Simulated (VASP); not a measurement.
# V3TeO6 (R3) in VASP: further runs, part 2 of 2

VASP 6.6.1. The steps go on from the part before.

### 3 Single point, r2SCAN

The input, POSCAR:

```
V3TeO6
1.0
    5.2877877000      0.0000000000      0.0000000000
   -2.6438938500      4.5793608100      0.0000000000
   -2.6438938500      1.5264539400      4.7510292800
Te V O
1 3 6
Direct
    0.1480000000      0.8520000000      0.4440000000
    0.6480000000      0.3520000000      0.9440000000
    0.3520000000      0.6480000000      0.0560000000
    0.8520000000      0.1480000000      0.5560000000
    0.4440000000      0.2500000000      0.2500000000
    0.7500000000      0.9440000000      0.2500000000
    0.0560000000      0.5560000000      0.2500000000
    0.5560000000      0.7500000000      0.7500000000
    0.2500000000      0.0560000000      0.7500000000
    0.9440000000      0.4440000000      0.7500000000
```

The input, INCAR.step1:

```
SYSTEM = V3TeO6
PREC = Accurate ; ENCUT = 520
ISMEAR = -1 ; SIGMA = 0.1
LREAL = .FALSE. ; LASPH = .TRUE.
NELM = 100 ; NBANDS = 52
GGA = PE ; ALGO = Normal
EDIFF = 1E-4 ; LWAVE = .TRUE.
LCHARG = .FALSE.
```

The input, INCAR.step2:

```
SYSTEM = V3TeO6
PREC = Accurate ; ENCUT = 520
EDIFF = 1E-6 ; ISMEAR = -1
SIGMA = 0.1 ; LREAL = .FALSE.
LASPH = .TRUE. ; NELM = 100
ALGO = Normal ; ISIF = 2
LWAVE = .FALSE. ; LCHARG = .TRUE.
METAGGA = R2SCAN ; LMIXTAU = .TRUE.
LELF = .TRUE. ; LVHAR = .TRUE.
NBANDS = 52 ; ISTART = 1
```

The input, KPOINTS:

```
regular mesh
0
G
  4 4 4
  0 0 0
```

Potentials or basis: VASP PAW PBE potentials, release 64 (Te, V_sv, O).

Command:

```
cat potpaw_PBE.64/Te/POTCAR potpaw_PBE.64/V_sv/POTCAR potpaw_PBE.64/O/POTCAR > POTCAR
cp INCAR.step1 INCAR
mpirun -np 1 vasp_std > vasp.out
cp INCAR.step2 INCAR
mpirun -np 1 vasp_std > vasp.out
```

OUTCAR:

```text
SYSTEM = V3TeO6
   PREC = Accurate
   ENCUT = 520
   EDIFF = 1E-6
   ISMEAR = -1
   LREAL = .FALSE.
   LASPH = .TRUE.
   NELM = 100
   ISIF = 2
   METAGGA = R2SCAN
   ISTART = 1

 ion  position               nearest neighbor table
   1  0.148  0.852  0.444-   6 2.06   5 2.06   7 2.06   8 2.18  10 2.18   9 2.18   3 2.91   4 3.10
                             4 3.10   4 3.10
   2  0.648  0.352  0.944-  10 2.06   8 2.06   9 2.06   5 2.18   6 2.18   7 2.18   4 2.91
   3  0.352  0.648  0.056-   7 2.06   5 2.06   6 2.06   8 2.18   9 2.18  10 2.18   1 2.91
   4  0.852  0.148  0.556-   9 2.06   8 2.06  10 2.06   5 2.18   7 2.18   6 2.18   2 2.91   1 3.10
                             1 3.10   1 3.10
   5  0.444  0.250  0.250-   1 2.06   3 2.06   4 2.18   2 2.18
   6  0.750  0.944  0.250-   1 2.06   3 2.06   2 2.18   4 2.18
   7  0.056  0.556  0.250-   3 2.06   1 2.06   4 2.18   2 2.18
   8  0.556  0.750  0.750-   4 2.06   2 2.06   1 2.18   3 2.18
   9  0.250  0.056  0.750-   4 2.06   2 2.06   3 2.18   1 2.18
  10  0.944  0.444  0.750-   2 2.06   4 2.06   1 2.18   3 2.18

  LATTYP: Found a trigonal (rhomboedric) cell.
 ALAT       =     5.6473462419
 COS(alpha) =     0.5616413777

[... 196 lines left out ...]
      4     -32.3249      2.00000
      5     -32.2758      2.00000
      6     -32.2757      2.00000
[... 759 lines left out ...]
     51      10.5036      0.00000
     52      10.9042      0.00000

------------------------ aborting loop because EDIFF is reached ----------------------------------------

  FORCE on cell =-STRESS in cart. coord.  units (eV):
  Direction    XX          YY          ZZ          XY          YZ          ZX
  --------------------------------------------------------------------------------------
  -------------------------------------------------------------------------------------
  Total       -7.2822009     -7.2822083     -4.9593547     -0.0000115     -0.0000004     -0.0000000
  in kB     -101.4160421   -101.4161454    -69.0667742     -0.0001597     -0.0000049     -0.0000000
  external PRESSURE =     -90.6329873 kB  Pullay stress =       0.0000000 kB

 VOLUME and BASIS-vectors are now :
 -----------------------------------------------------------------------------
  energy-cutoff  :      520.00
  volume of cell :      115.04
      direct lattice vectors                 reciprocal lattice vectors
     5.287787700  0.000000000  0.000000000     0.189115006  0.109185544  0.070160228
    -2.643893850  4.579360810  0.000000000     0.000000000  0.218371087 -0.070160251
    -2.643893850  1.526453940  4.751029280     0.000000000  0.000000000  0.210480707

 POSITION                                       TOTAL-FORCE (eV/Angst)
 -----------------------------------------------------------------------------------
     -2.64389      4.57936      2.10946        -0.000000     -0.000000     -0.195484
      0.00000      3.05291      4.48497         0.000000      0.000000      1.160421
     -0.00000      3.05291      0.26606        -0.000000     -0.000000     -0.733023
      2.64389      1.52645      2.64157        -0.000000     -0.000000     -0.767439
      1.02583      1.52645      1.18776         0.765579      1.214062     -0.354875
      0.80903      4.70453      1.18776        -1.434197      0.055981     -0.354875
     -1.83486      2.92774      1.18776         0.668618     -1.270042     -0.354875
     -1.02583      4.57936      3.56327         0.729216      0.392066      0.533383
     -0.80903      1.40128      3.56327        -0.704147      0.435487      0.533383
      1.83486      3.17808      3.56327        -0.025069     -0.827553      0.533383
 -----------------------------------------------------------------------------------
    total drift:                               -0.000001      0.000021     -0.003762

  FREE ENERGIE OF THE ION-ELECTRON SYSTEM (eV)
  ---------------------------------------------------
  free  energy   TOTEN  =      -119.6910332031 eV

  energy  without entropy=     -119.2702875892  energy(sigma->0) =     -119.48066040
```

OUTCAR.step1:

```text
SYSTEM = V3TeO6
   PREC = Accurate
   ENCUT = 520
   ISMEAR = -1
   LREAL = .FALSE.
   LASPH = .TRUE.
[... 1011 lines left out ...]
     -1.02583      4.57936      3.56327         0.871386      0.365773      0.620524
     -0.80903      1.40128      3.56327        -0.752461      0.571756      0.620524
      1.83486      3.17808      3.56327        -0.118925     -0.937529      0.620524
 -----------------------------------------------------------------------------------
    total drift:                               -0.000005      0.000007      0.003393

  FREE ENERGIE OF THE ION-ELECTRON SYSTEM (eV)
  ---------------------------------------------------
  free  energy   TOTEN  =       -74.5692522274 eV

  energy  without entropy=      -74.1440382384  energy(sigma->0) =      -74.35664523
```

OSZICAR.step1:

```text
N       E                     dE             d eps       ncg     rms          rms(c)
DAV:   1     0.106370850551E+04    0.10637E+04   -0.45407E+04  1512   0.163E+03
DAV:   2     0.202513855083E+02   -0.10435E+04   -0.99093E+03  1524   0.500E+02
[... 14 lines left out ...]
DAV:  17    -0.745730811484E+02   -0.20069E-03   -0.46296E-03  1664   0.370E-01    0.150E+00
DAV:  18    -0.745739445015E+02   -0.86335E-03   -0.33800E-02  2024   0.801E-01    0.138E+00
DAV:  19    -0.745813290316E+02   -0.73845E-02   -0.39072E-03  1832   0.356E-01    0.208E+00
DAV:  20    -0.745716828547E+02    0.96462E-02   -0.66183E-03  1880   0.420E-01    0.993E-01
DAV:  21    -0.745692284717E+02    0.24544E-02   -0.34954E-03  1808   0.289E-01    0.242E-01
DAV:  22    -0.745692522274E+02   -0.23756E-04   -0.11484E-04  1036   0.664E-02
   1 F= -.74569252E+02 E0= -.74356645E+02  d E =-.425214E+00
```

It took 11 min on 1 thread of AMD EPYC 9R14 (Zen 4), shared host; peak memory 0.28 GiB.

Results:

| Property | Result |
| --- | --- |
| Free energy | -119.6910 eV |
| Pressure | -9.1 GPa |
| Largest force | 1.479 eV/Å |

Forces on the atoms (eV/Å):
```
Te   0.000  0.000 -0.195
V    0.000  0.000  1.160
V    0.000  0.000 -0.733
V    0.000  0.000 -0.767
O    0.766  1.214 -0.355
O   -1.434  0.056 -0.355
O    0.669 -1.270 -0.355
O    0.729  0.392  0.533
O   -0.704  0.435  0.533
O   -0.025 -0.828  0.533
```

Levels at points of the mesh, in eV from the Fermi level:
```
           k point  band 38  band 39  band 40  band 41  band 42  band 43
(0.00, 0.00, 0.00)    -0.60    -0.30    -0.30     0.03     0.03     0.29
(0.50, 0.00, 0.00)    -0.72    -0.62    -0.21     0.08     0.14     0.29
(0.50, 0.50, 0.00)    -0.45    -0.38    -0.19    -0.04     0.15     0.26
(0.00, 0.00, 0.50)    -0.14    -0.14     0.05     0.05     0.12     0.24
```

Caveat: the k points lie up to 0.36 Å⁻¹ apart; the PAW data sets were made with another functional, which shifts forces and pressure a little; spin-orbit coupling is left out, which moves the levels of the heavy elements; an odd number of electrons without spin polarisation forces a metal; a magnetic or distorted state may lie lower; the run has no spin polarisation; semilocal functionals often make such compounds metallic where correlation or magnetic order opens a gap, which also shifts bond lengths.

### 4 Single point, r2SCAN

POSCAR is that of step 3.

The input, INCAR.step1:

```
SYSTEM = V3TeO6
PREC = Accurate
ENCUT = 520
ISMEAR = -5
SIGMA = 0.1
LREAL = .FALSE.
LASPH = .TRUE.
NELM = 100
NBANDS = 52
GGA = PE
ALGO = Normal
EDIFF = 1E-4
LWAVE = .TRUE.
LCHARG = .FALSE.
```

The input, INCAR.step2:

```
SYSTEM = V3TeO6
PREC = Accurate
ENCUT = 520
EDIFF = 1E-6
ISMEAR = -5
SIGMA = 0.1
LREAL = .FALSE.
LASPH = .TRUE.
NELM = 100
ALGO = Normal
ISIF = 2
LWAVE = .FALSE.
LCHARG = .TRUE.
METAGGA = R2SCAN
LMIXTAU = .TRUE.
LELF = .TRUE.
LVHAR = .TRUE.
NBANDS = 52
ISTART = 1
```

KPOINTS is that of step 3.

Potentials or basis: VASP PAW PBE potentials, release 64 (Te, V_sv, O).

Command:

```
cat potpaw_PBE.64/Te/POTCAR potpaw_PBE.64/V_sv/POTCAR potpaw_PBE.64/O/POTCAR > POTCAR
cp INCAR.step1 INCAR
mpirun -np 1 vasp_std > vasp.out
cp INCAR.step2 INCAR
mpirun -np 1 vasp_std > vasp.out
```

OUTCAR:

```text
SYSTEM = V3TeO6
   PREC = Accurate
   ENCUT = 520
   EDIFF = 1E-6
   ISMEAR = -5
   LREAL = .FALSE.
   LASPH = .TRUE.
   NELM = 100
   ISIF = 2
   METAGGA = R2SCAN
   ISTART = 1

 ion  position               nearest neighbor table
   1  0.148  0.852  0.444-   6 2.06   5 2.06   7 2.06   8 2.18  10 2.18   9 2.18   3 2.91   4 3.10
                             4 3.10   4 3.10
   2  0.648  0.352  0.944-  10 2.06   8 2.06   9 2.06   5 2.18   6 2.18   7 2.18   4 2.91
   3  0.352  0.648  0.056-   7 2.06   5 2.06   6 2.06   8 2.18   9 2.18  10 2.18   1 2.91
   4  0.852  0.148  0.556-   9 2.06   8 2.06  10 2.06   5 2.18   7 2.18   6 2.18   2 2.91   1 3.10
                             1 3.10   1 3.10
   5  0.444  0.250  0.250-   1 2.06   3 2.06   4 2.18   2 2.18
   6  0.750  0.944  0.250-   1 2.06   3 2.06   2 2.18   4 2.18
   7  0.056  0.556  0.250-   3 2.06   1 2.06   4 2.18   2 2.18
   8  0.556  0.750  0.750-   4 2.06   2 2.06   1 2.18   3 2.18
   9  0.250  0.056  0.750-   4 2.06   2 2.06   3 2.18   1 2.18
  10  0.944  0.444  0.750-   2 2.06   4 2.06   1 2.18   3 2.18

  LATTYP: Found a trigonal (rhomboedric) cell.
 ALAT       =     5.6473462419
 COS(alpha) =     0.5616413777

  Lattice vectors:

 A1 = (   0.0000000000,  -3.0529068700,   4.7510292800)
 A2 = (   2.6438938500,   1.5264539400,   4.7510292800)
 A3 = (  -2.6438938500,   1.5264539400,   4.7510292800)

Analysis of symmetry for initial positions (statically):
=====================================================================
 Subroutine PRICEL returns:
 Original cell was already a primitive cell.

 Routine SETGRP: Setting up the symmetry group for a
 trigonal (rhombohedral) supercell.

 Subroutine GETGRP returns: Found  3 space group operations
 (whereof  3 operations were pure point group operations)
 out of a pool of 12 trial point group operations.

The static configuration has the point symmetry C_3 .

Analysis of symmetry for dynamics (positions and initial velocities):
[... 146 lines left out ...]
   IVDW    =     0    specifies the selected vdW correction
   LEPSILON=     F    determine dielectric tensor
   LRPA    =     F    only Hartree local field effects (RPA)
 non-spin polarized calculation
 Fermi weights with tetrahedron method with Bloechl corrections
  energy-cutoff  :      520.00
  volume of cell :      115.04
 maximum number of plane-waves:      3131
   NGX = 19   NGY = 19   NGZ = 21

 number of electron      80.9999992 magnetization

 Free energy of the ion-electron system (eV)
  ---------------------------------------------------
  ext. energy  EPLUGINS =         0.00000000
  ---------------------------------------------------
  free energy    TOTEN  =      -119.47743137 eV

  energy without entropy =     -119.47743137  energy(sigma->0) =     -119.47743137

 E-fermi :   8.4200     XC(G=0): -12.0827

 val. band max:        8.4393356561   @ k =   0.0000   0.0000   0.5000
 cond. band min:       8.4024000237   @ k =   0.0000   0.0000   0.2500
 fundamental gap:     -0.0369356324
 Fermi energy:         8.4199550334

 k-point     1 :       0.0000    0.0000    0.0000
  band No.  band energies     occupation
      1     -59.5163      2.00000
      2     -59.4999      2.00000
      3     -59.4802      2.00000
      4     -32.3582      2.00000
      5     -32.2822      2.00000
      6     -32.2821      2.00000
[... 759 lines left out ...]
     51      10.4900      0.00000
     52      10.8909      0.00000

------------------------ aborting loop because EDIFF is reached ----------------------------------------

  FORCE on cell =-STRESS in cart. coord.  units (eV):
  Direction    XX          YY          ZZ          XY          YZ          ZX
  --------------------------------------------------------------------------------------
  -------------------------------------------------------------------------------------
  Total       -7.7920264     -7.7920344     -4.9949810     -0.0000082     -0.0000004     -0.0000000
  in kB     -108.5161607   -108.5162712    -69.5629256     -0.0001135     -0.0000049     -0.0000000
  external PRESSURE =     -95.5317858 kB  Pullay stress =       0.0000000 kB

 VOLUME and BASIS-vectors are now :
 -----------------------------------------------------------------------------
  energy-cutoff  :      520.00
  volume of cell :      115.04
      direct lattice vectors                 reciprocal lattice vectors
     5.287787700  0.000000000  0.000000000     0.189115006  0.109185544  0.070160228
    -2.643893850  4.579360810  0.000000000     0.000000000  0.218371087 -0.070160251
    -2.643893850  1.526453940  4.751029280     0.000000000  0.000000000  0.210480707

 POSITION                                       TOTAL-FORCE (eV/Angst)
 -----------------------------------------------------------------------------------
     -2.64389      4.57936      2.10946         0.000000     -0.000000     -0.211594
      0.00000      3.05291      4.48497         0.000000      0.000000      1.186975
     -0.00000      3.05291      0.26606         0.000000     -0.000000     -0.777305
      2.64389      1.52645      2.64157        -0.000000     -0.000000     -0.730074
      1.02583      1.52645      1.18776         0.735336      1.174748     -0.315690
      0.80903      4.70453      1.18776        -1.385029      0.049446     -0.315690
     -1.83486      2.92774      1.18776         0.649693     -1.224194     -0.315690
     -1.02583      4.57936      3.56327         0.746378      0.488088      0.493023
     -0.80903      1.40128      3.56327        -0.795885      0.402338      0.493023
      1.83486      3.17808      3.56327         0.049508     -0.890426      0.493023
 -----------------------------------------------------------------------------------
    total drift:                               -0.000000      0.000021     -0.003987

  FREE ENERGIE OF THE ION-ELECTRON SYSTEM (eV)
  ---------------------------------------------------
  free  energy   TOTEN  =      -119.4774313685 eV

  energy  without entropy=     -119.4774313685  energy(sigma->0) =     -119.47743137
```

OUTCAR.step1:

```text
SYSTEM = V3TeO6
   PREC = Accurate
   ENCUT = 520
   ISMEAR = -5
   LREAL = .FALSE.
   LASPH = .TRUE.
[... 1014 lines left out ...]
     -1.02583      4.57936      3.56327         0.893042      0.460852      0.581485
     -0.80903      1.40128      3.56327        -0.845630      0.542972      0.581485
      1.83486      3.17808      3.56327        -0.047412     -1.003823      0.581485
 -----------------------------------------------------------------------------------
    total drift:                               -0.000004      0.000017     -0.000966

  FREE ENERGIE OF THE ION-ELECTRON SYSTEM (eV)
  ---------------------------------------------------
  free  energy   TOTEN  =       -74.3550227874 eV

  energy  without entropy=      -74.3550227874  energy(sigma->0) =      -74.35502279
```

OSZICAR.step1:

```text
N       E                     dE             d eps       ncg     rms          rms(c)
DAV:   1     0.106378992805E+04    0.10638E+04   -0.45407E+04  1512   0.163E+03
DAV:   2     0.204113217202E+02   -0.10434E+04   -0.99005E+03  1524   0.500E+02
DAV:   3    -0.880105842419E+02   -0.10842E+03   -0.10486E+03  1736   0.160E+02
DAV:   4    -0.916572532090E+02   -0.36467E+01   -0.34018E+01  1816   0.266E+01
[... 15 lines left out ...]
DAV:  20    -0.743608715112E+02    0.78555E-02   -0.29474E-03  1760   0.342E-01    0.153E+00
DAV:  21    -0.743559927076E+02    0.48788E-02   -0.46858E-03  1924   0.329E-01    0.723E-01
DAV:  22    -0.743552859150E+02    0.70679E-03   -0.48466E-04  1384   0.117E-01    0.420E-01
DAV:  23    -0.743550210947E+02    0.26482E-03   -0.97750E-04  1416   0.160E-01    0.711E-02
DAV:  24    -0.743550227874E+02   -0.16927E-05   -0.60195E-05   808   0.640E-02
   1 F= -.74355023E+02 E0= -.74355023E+02  d E =0.000000E+00
```

It took 7.9 min on 1 thread of AMD EPYC 9R14 (Zen 4), shared host; peak memory 0.28 GiB.

Results:

```yaml
Free_energy: -119.4774 eV
Pressure: -9.6 GPa
Largest_force: 1.421 eV/Å
```

Forces on the atoms (eV/Å):
```
Te   0.000  0.000 -0.212
V    0.000  0.000  1.187
V    0.000  0.000 -0.777
V    0.000  0.000 -0.730
O    0.735  1.175 -0.316
O   -1.385  0.049 -0.316
O    0.650 -1.224 -0.316
O    0.746  0.488  0.493
O   -0.796  0.402  0.493
O    0.050 -0.890  0.493
```

Levels at points of the mesh, in eV from the Fermi level:
| k point | band 38 | band 39 | band 40 | band 41 | band 42 | band 43 | band 44 | band 45 |
| --- | --- | --- | --- | --- | --- | --- | --- | --- |
| (0.00, 0.00, 0.00) | -0.62 | -0.33 | -0.33 | 0.00 | 0.00 | 0.27 | 0.30 | 0.30 |
| (0.50, 0.00, 0.00) | -0.75 | -0.65 | -0.24 | 0.05 | 0.11 | 0.27 | 0.46 | 0.59 |
| (0.50, 0.50, 0.00) | -0.48 | -0.40 | -0.22 | -0.08 | 0.12 | 0.22 | 0.36 | 0.43 |
| (0.00, 0.00, 0.50) | -0.16 | -0.16 | 0.02 | 0.02 | 0.10 | 0.21 | 0.21 | 0.28 |

Caveat: the k points lie up to 0.36 Å⁻¹ apart; the PAW data sets were made with another functional, which shifts forces and pressure a little; spin-orbit coupling is left out, which moves the levels of the heavy elements; an odd number of electrons without spin polarisation forces a metal; a magnetic or distorted state may lie lower; the run has no spin polarisation; semilocal functionals often make such compounds metallic where correlation or magnetic order opens a gap, which also shifts bond lengths; tetrahedron occupations give inexact forces and stress in metals.
